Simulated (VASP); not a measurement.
# SiC (P3m1) in VASP: a series of runs

The runs below take SiC through single point, with LDA.

Program: VASP 6.6.1. These are calculated values, not measurements. Logs are shortened: lines on timing, memory, paths and dates and some standing lists are left out, and cuts for length are marked.

**1. The cell of the first run**

The structure is trigonal, space group P3m1 (No. 156). The conventional cell has a = 3.076 Å, b = 3.076 Å, c = 5.048 Å, α = 90.00°, β = 90.00°, γ = 120.00°. Si (site symmetry 3m) has 4 C at 1.88 to 1.91 Å within 2.5 Å. Within 2.5 Å of Si (site symmetry 3m) lie 4 C at 1.86 to 1.98 Å. Within 2.5 Å of C (site symmetry 3m) lie 4 Si at 1.86 to 1.91 Å. C (site symmetry 3m) has 4 Si at 1.88 to 1.98 Å within 2.5 Å.

**2. Single point, LDA**

Contents of INCAR:

```
SYSTEM = SiC
ALGO = Normal ; EDIFF = 1E-6
ENCUT = 600 ; GGA = CA
GGA_COMPAT = .FALSE. ; ISIF = 2
ISMEAR = 0 ; ISYM = 0
LASPH = .TRUE. ; LCHARG = .FALSE.
LREAL = .FALSE. ; LWAVE = .FALSE.
NBANDS = 16 ; NELM = 120
PREC = Accurate ; SIGMA = 0.05
```

Contents of KPOINTS:

```
k-points
0
G
  12 12 6
  0 0 0
```

Contents of POSCAR:

```
SiC
1.0
    3.0759982064      0.0000000000      0.0000000000
   -1.5379991032      2.6638925888      0.0000000000
    0.0000000000      0.0000000000      5.0480000000
Si C
2 2
Direct
    0.3333333333      0.6666666667      0.0059429477
    0.6666666667      0.3333333333      0.4940570523
    0.3333333333      0.6666666667      0.3836440712
    0.6666666667      0.3333333333      0.8863559288
```

Potentials or basis: VASP PAW LDA potentials, release 64 (Si, C).

Run with:

```console
> cat potpaw_LDA.64/Si/POTCAR potpaw_LDA.64/C/POTCAR > POTCAR
> mpirun -np 1 vasp_std > vasp.out
```

OUTCAR:

```text
SYSTEM = SiC
   EDIFF = 1E-6
   ENCUT = 600
   GGA = CA
   ISIF = 2
   ISMEAR = 0
   ISYM = 0
   LASPH = .TRUE.
   LREAL = .FALSE.
   NELM = 120
   PREC = Accurate

 ion  position               nearest neighbor table
   1  0.333  0.667  0.006-   4 1.88   4 1.88   4 1.88   3 1.91   2 3.04   2 3.04   2 3.04   2 3.14
                             2 3.14   2 3.14
   2  0.667  0.333  0.494-   3 1.86   3 1.86   3 1.86   4 1.98   1 3.04   1 3.04   1 3.04   1 3.14
                             1 3.14   1 3.14
   3  0.333  0.667  0.384-   2 1.86   2 1.86   2 1.86   1 1.91
   4  0.667  0.333  0.886-   1 1.88   1 1.88   1 1.88   2 1.98

IMPORTANT INFORMATION: All symmetrisations will be switched off!
NOSYMM: (Re-)initialisation of all symmetry stuff for point group C_1.

----------------------------------------------------------------------------------------

                                     Primitive cell

  volume of cell :      41.3640

  direct lattice vectors                    reciprocal lattice vectors
     3.075998206  0.000000000  0.000000000     0.325097719  0.187695255  0.000000000
    -1.537999103  2.663892589  0.000000000     0.000000000  0.375390511  0.000000000
     0.000000000  0.000000000  5.048000000     0.000000000  0.000000000  0.198098257

  length of vectors
     3.075998206  3.075998206  5.048000000     0.375390511  0.375390511  0.198098257

  position of ions in fractional coordinates (direct lattice)
     0.333333333  0.666666667  0.005942948
     0.666666667  0.333333333  0.494057052
     0.333333333  0.666666667  0.383644071
     0.666666667  0.333333333  0.886355929

  ion indices of the primitive-cell ions
   primitive index   ion index
                 1           1
                 2           2
                 3           3
                 4           4

----------------------------------------------------------------------------------------

 KPOINTS: k-points

Automatic generation of k-mesh.
 Grid dimensions read from file:
 generate k-points for:   12   12    6

 Generating k-lattice:

  Cartesian coordinates                     Fractional coordinates (reciprocal lattice)
     0.027091477  0.015641271  0.000000000     0.083333333 -0.000000000  0.000000000
     0.000000000  0.031282543  0.000000000     0.000000000  0.083333333  0.000000000
     0.000000000  0.000000000  0.033016376     0.000000000  0.000000000  0.166666667

  Length of vectors
     0.031282543  0.031282543  0.033016376

  Shift w.r.t. Gamma in fractional coordinates (k-lattice)
[... 50 lines left out ...]
   ENCUT  =  600.0 eV  44.10 Ry    6.64 a.u.   6.14  6.14 10.08*2*pi/ulx,y,z
   NELM   =    120;   NELMIN=  2; NELMDL= -5     # of ELM steps
   EDIFF  = 0.1E-05   stopping-criterion for ELM
   LREAL  =      F    real-space projection
   EDIFFG = 0.1E-04   stopping-criterion for IOM
   NSW    =      0    number of steps for IOM
   IBRION =     -1    ionic relax: 0-MD 1-quasi-New 2-CG
   NFREE  =      0    steps in history (QN), initial steepest desc. (CG)
   ISIF   =      2    stress and relaxation
   ISYM   =      0    0-nonsym 1-usesym 2-fastsym
   POTIM  = 0.5000    time-step for ionic-motion
   TEBEG  =    0.0;   TEEND  =   0.0 temperature during run
   PSTRESS=    0.0 pullay stress
   NELECT =      16.0000    total number of electrons
   NUPDOWN=      -1.0000    fix difference up-down
   EMIN   =  10.00;   EMAX   =-10.00  energy-range for DOS
   EFERMI =   0.00;   METHOD = LEGACY
   ISMEAR =     0;   SIGMA  =   0.05  broadening in eV -4-tet -1-fermi 0-gaus
   EFERMI_NEDOS =   21; number of points for ismear=-14 and -15
   IALGO  =     38    algorithm
   IMIX   =      4    mixing-type and parameters
     AMIX     =   0.40;   BMIX     =  1.00
     AMIX_MAG =   1.60;   BMIX_MAG =  1.00
  volume/ion in A,a.u.               =      10.34        69.78
  Fermi-wavevector in a.u.,A,eV,Ry     =   1.192818  2.254099 19.358564  1.422814
  Thomas-Fermi vector in A             =   2.328847
   LORBIT       =      0    0 simple, 1 ext, 2 COOP (PROOUT), +10 PAW based schemes
   GGA     = CA    functional components
   LHFCALC =     F    Hartree Fock is set to
   AEXX    =    0.0000 exact exchange contribution
   IVDW    =     0    specifies the selected vdW correction
   LEPSILON=     F    determine dielectric tensor
   LRPA    =     F    only Hartree local field effects (RPA)
 non-spin polarized calculation
 Gauss-broadening in eV      SIGMA  =   0.05
  energy-cutoff  :      600.00
  volume of cell :       41.36
 maximum number of plane-waves:      1404
 NGX is ok and might be reduce to    28

 number of electron      16.0000000 magnetization

 Free energy of the ion-electron system (eV)
  ---------------------------------------------------
  ext. energy  EPLUGINS =         0.00000000
  ---------------------------------------------------
  free energy    TOTEN  =       -33.20779192 eV

  energy without entropy =      -33.20779192  energy(sigma->0) =      -33.20779192

 E-fermi :   8.6237     XC(G=0): -11.5490

 val. band max:        8.3559925570   @ k =   0.0000   0.0000   0.0000
 cond. band min:      10.5574257841   @ k =   0.3333   0.3333   0.0000
 fundamental gap:      2.2014332271
 Fermi energy:         8.6237389255

 k-point     1 :       0.0000    0.0000    0.0000
  band No.  band energies     occupation
      1      -7.2939      2.00000
      2      -3.7119      2.00000
      3      -0.3526      2.00000
      4       6.7595      2.00000
      5       6.7595      2.00000
      6       8.1236      2.00000
[... 433 lines left out ...]
      3       0.4000      2.00000
      4       3.7400      2.00000
      5       5.1933      2.00000
      6       6.0813      2.00000
[... 8 lines left out ...]
     15      17.7903      0.00000
     16      18.7509      0.00000

 [... further k-points ...]
[... 5 lines left out ...]
  --------------------------------------------------------------------------------------
  -------------------------------------------------------------------------------------
  Total       -0.5846773     -0.5846763     -1.6022400      0.0000005      0.0000008     -0.0000001
  in kB      -22.6466864    -22.6466497    -62.0606070      0.0000194      0.0000322     -0.0000048
  external PRESSURE =     -35.7846477 kB  Pullay stress =       0.0000000 kB

 VOLUME and BASIS-vectors are now :
 -----------------------------------------------------------------------------
  energy-cutoff  :      600.00
  volume of cell :       41.36
      direct lattice vectors                 reciprocal lattice vectors
     3.075998206  0.000000000  0.000000000     0.325097719  0.187695255  0.000000000
    -1.537999103  2.663892589  0.000000000     0.000000000  0.375390511  0.000000000
     0.000000000  0.000000000  5.048000000     0.000000000  0.000000000  0.198098257

 POSITION                                       TOTAL-FORCE (eV/Angst)
 -----------------------------------------------------------------------------------
     -0.00000      1.77593      0.03000         0.000000      0.000000     -0.249477
      1.53800      0.88796      2.49400         0.000000      0.000000      1.629364
     -0.00000      1.77593      1.93664        -0.000001     -0.000001     -0.594357
      1.53800      0.88796      4.47432         0.000000     -0.000000     -0.785531
 -----------------------------------------------------------------------------------
    total drift:                               -0.000001     -0.000001      0.000085

  FREE ENERGIE OF THE ION-ELECTRON SYSTEM (eV)
  ---------------------------------------------------
  free  energy   TOTEN  =       -33.2077919183 eV

  energy  without entropy=      -33.2077919183  energy(sigma->0) =      -33.20779192
```

OSZICAR:

```text
N       E                     dE             d eps       ncg     rms          rms(c)
DAV:   1     0.269281711346E+02    0.26928E+02   -0.77805E+03 13952   0.100E+03
DAV:   2    -0.344793977338E+02   -0.61408E+02   -0.55937E+02 19552   0.167E+02
DAV:   3    -0.372956363958E+02   -0.28162E+01   -0.28038E+01 18896   0.328E+01
DAV:   4    -0.373184445019E+02   -0.22808E-01   -0.22804E-01 16712   0.368E+00
DAV:   5    -0.373186823063E+02   -0.23780E-03   -0.23779E-03 18752   0.355E-01    0.129E+01
DAV:   6    -0.333548218101E+02    0.39639E+01   -0.71078E+00 17776   0.164E+01    0.589E+00
DAV:   7    -0.332537661998E+02    0.10106E+00   -0.11872E+00 20296   0.636E+00    0.244E+00
DAV:   8    -0.332134914280E+02    0.40275E-01   -0.62794E-02 16184   0.152E+00    0.702E-01
DAV:   9    -0.332077162019E+02    0.57752E-02   -0.80937E-03 18616   0.619E-01    0.114E-01
DAV:  10    -0.332077866646E+02   -0.70463E-04   -0.63119E-04 16776   0.156E-01    0.643E-02
DAV:  11    -0.332077928421E+02   -0.61775E-05   -0.22342E-05 19016   0.343E-02    0.174E-02
DAV:  12    -0.332077919183E+02    0.92377E-06   -0.39488E-06 18336   0.132E-02
   1 F= -.33207792E+02 E0= -.33207792E+02  d E =-.114916E-16
```

Wall time 8.8 min (1 thread of Oxide Virtual Turin-like, shared host); peak memory 0.35 GiB.

What came out:

| Item | Value |
| --- | --- |
| Free energy | -33.2078 eV |
| Pressure | -3.6 GPa |
| Largest force | 1.629 eV/Å |
| Band gap on the k mesh | 2.20 eV (least direct gap 3.94 eV) |

Forces on the atoms (eV/Å):
```
Si   0.000  0.000 -0.249
Si   0.000  0.000  1.629
C    0.000  0.000 -0.594
C    0.000  0.000 -0.786
```

Stress tensor (GPa, compression positive):
```
-2.26  0.00  0.00
 0.00 -2.26  0.00
 0.00  0.00 -6.21
```

Levels at points of the mesh, in eV from the valence-band top:
```tsv
k point	band 6	band 7	band 8	band 9	band 10	band 11
(0.00, 0.00, 0.00)	-0.23	-0.23	0.00	4.57	6.05	6.39
(0.50, 0.00, 0.00)	-3.57	-3.28	-1.46	2.48	4.12	6.68
(0.00, 0.50, 0.00)	-3.57	-3.28	-1.46	2.48	4.12	6.68
(0.50, 0.50, 0.00)	-3.57	-3.28	-1.46	2.48	4.12	6.68
(0.00, 0.00, 0.50)	-1.20	-0.73	-0.73	5.46	5.83	6.91
(0.50, 0.00, 0.50)	-2.47	-2.46	-2.19	3.02	3.14	4.86
(0.00, 0.50, 0.50)	-2.47	-2.46	-2.19	3.02	3.14	4.86
(0.50, 0.50, 0.50)	-2.47	-2.46	-2.19	3.02	3.14	4.86
```

Caveat: the cell stands under tension; forces of over 1 eV/Å act on the atoms, so gaps and moduli don't describe the material at rest. A k mesh can miss the band edges.

**3. Single point, LDA, non-collinear spin, zero start, spin-orbit coupling**

Contents of INCAR:

```
ALGO = Normal
EDIFF = 1E-6
ENCUT = 600
GGA_COMPAT = False
ISIF = 2
ISMEAR = 0
LASPH = True
LCHARG = False
LNONCOLLINEAR = True
LORBIT = 11
LORBMOM = True
LREAL = False
LSORBIT = True
LWAVE = False
MAGMOM = 0 0 0 0 0 0 0 0 0 0 0 0
NBANDS = 30
NELM = 200
PREC = Accurate
SIGMA = 0.05
```

Contents of KPOINTS:

```
k-points
0
Gamma
  12 12 6
```

Contents of POSCAR:

```
SiC
1.0
    3.0759982064      0.0000000000      0.0000000000
   -1.5379991032      2.6638925888      0.0000000000
    0.0000000000      0.0000000000      5.0480000000
Si C
2 2
Direct
    0.3333333333      0.6666666667     -0.0118858954
    0.6666666667      0.3333333333      0.5118858954
    0.3333333333      0.6666666667      0.3877118575
    0.6666666667      0.3333333333      0.8822881425
```

Potentials or basis: VASP PAW LDA potentials, release 64 (Si, C).

Run with:

```console
> cat potpaw_LDA.64/Si/POTCAR potpaw_LDA.64/C/POTCAR > POTCAR
> mpirun -np 1 vasp_ncl > vasp.out
```

It took 13 min on 1 thread of Oxide Virtual Turin-like, shared host; peak memory 0.47 GiB.

The run converged. Its results:

```
Free energy                                           : -33.1214 eV
Pressure                                              : -3.1 GPa
Largest force                                         : 2.440 eV/Å
Net moment                                            : 0.00 μB per cell
Valence electrons inside the program's atomic spheres : Si 1.68, 1.71; C 2.50, 2.58
```

Forces in eV/Å, atoms in the order of the input:
```
Si   0.000  0.000  2.440
Si   0.000  0.000 -1.330
C    0.000  0.000 -0.759
C    0.000  0.000 -0.351
```

Stress tensor (GPa, compression positive):
```
-2.07  0.00  0.00
 0.00 -2.07  0.00
 0.00  0.00 -5.06
```

Moments on the atoms (μB; x, y, z):
```
Si  0.00 0.00 0.00
Si  0.00 0.00 0.00
C   0.00 0.00 0.00
C   0.00 0.00 0.00
```

Caveat: the cell stands under tension; forces of over 1 eV/Å act on the atoms, so gaps and moduli don't describe the material at rest.
